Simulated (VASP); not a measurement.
## Be7S: relaxation of cell and atoms with PBE

Crystal: Be7S.

```
Be S
1.0
     3.78217    0.00000    0.00000
    -1.89109    3.27546    0.00000
     0.00000    0.00000    5.94667
Be S
7 1
Direct
  0.47815 0.52185 0.62891
  0.47815 0.95629 0.62891
  0.04371 0.52185 0.62891
  0.47815 0.52185 0.37109
  0.47815 0.95629 0.37109
  0.04371 0.52185 0.37109
  0.66667 0.33333 0.00000
  0.00000 0.00000 0.50000
```

The cell was generated, and may not be a known phase.

| Quantity | Value |
| --- | --- |
| Program | VASP 6.6.1 |
| Task | relaxation of cell and atoms |
| Functional | PBE |
| Potentials or basis | VASP PAW PBE potentials, release 64 (Be, S) |
| Cutoff | 600 eV |
| k mesh | 5 × 5 × 3 |
| Occupations | gaussian, width 0.2 eV |
| Spin | no spin polarisation |
| Dipole correction | no |
| Further INCAR settings | ALGO = Normal; EDIFF = 1e-07; IBRION = 2; EDIFFG = -0.08; NSW = 36; ISIF = 3 |

The relaxed volume is 11.81 Å³/atom and the relaxed cell is a = 4.315 Å, b = 4.315 Å, c = 5.858 Å, α = 90.00°, β = 90.00°, γ = 120.00°. The space group after relaxing (to 0.1 Å) is P-6m2 (No. 187). The energy gained by relaxing is 1670.8 meV/atom. The ionic steps are 12, the pressure after relaxing is -0.1 GPa and the largest force after relaxing is 0.031 eV/Å. The band gap on the k mesh is zero (bands 10 and 11 overlap by 0.88 eV).

Forces on the atoms (eV/Å):
```
Be   0.024 -0.014 -0.014
Be   0.000  0.028 -0.014
Be  -0.024 -0.014 -0.014
Be   0.024 -0.014  0.014
Be   0.000  0.028  0.014
Be  -0.024 -0.014  0.014
Be   0.000  0.000  0.000
S    0.000  0.000  0.000
```

Stress tensor (GPa, compression positive):
```
-0.24  0.00  0.00
 0.00 -0.24  0.00
 0.00  0.00  0.23
```

The path:
| step | energy change (eV) | largest force (eV/Å) | pressure (GPa) | volume (Å³) |
| --- | --- | --- | --- | --- |
| 1 | 0.0000 | 10.9897 | 69.58 | 73.67 |
| 2 | -9.6438 | 3.5622 | -4.06 | 125.05 |
| 3 | -11.8227 | 1.9132 | 1.74 | 99.97 |
| 4 | -12.5805 | 0.6748 | -2.74 | 103.27 |
| 5 | -12.6718 | 0.7609 | -4.27 | 105.12 |
| 6 | -12.9797 | 0.6635 | -3.11 | 100.87 |
| 7 | -13.2260 | 0.3683 | 0.87 | 93.06 |
| 8 | -13.3057 | 0.2157 | 0.54 | 93.30 |
| 9 | -13.3277 | 0.4207 | 0.50 | 93.52 |
| 10 | -13.3572 | 0.1442 | 0.19 | 94.46 |
| 11 | -13.3600 | 0.1811 | 0.21 | 94.25 |
| 12 | -13.3664 | 0.0308 | -0.08 | 94.44 |

Final structure:
```xyz
8
Lattice="4.3147 0.0000 0.0000 -2.1574 3.7367 0.0000 0.0000 0.0000 5.8578" Properties=species:S:1:pos:R:3 pbc="T T T"
Be    1.0616    1.8782    4.2151
Be    0.0000    3.7169    4.2151
Be   -1.0616    1.8782    4.2151
Be    1.0616    1.8782    1.6428
Be    0.0000    3.7169    1.6428
Be   -1.0616    1.8782    1.6428
Be    2.1574    1.2456    0.0000
S     2.1574    3.7367    2.9289
```

Levels at points of the mesh, in eV from the Fermi level:
```
           k point  band 7  band 8  band 9  band 10  band 11  band 12  band 13  band 14
(0.00, 0.00, 0.00)   -3.06   -2.55   -0.69     0.45     0.45     0.60     0.60     1.46
```

Run time: 4.4 min on 1 thread of Intel Xeon 8481C (shared host), peak memory 0.19 GiB.

Caveat: the k points lie up to 0.36 Å⁻¹ apart in the final cell, too coarse for converged energies and pressures of a metal; the volume moved by over 15 % at a fixed basis, so the end points are rough.
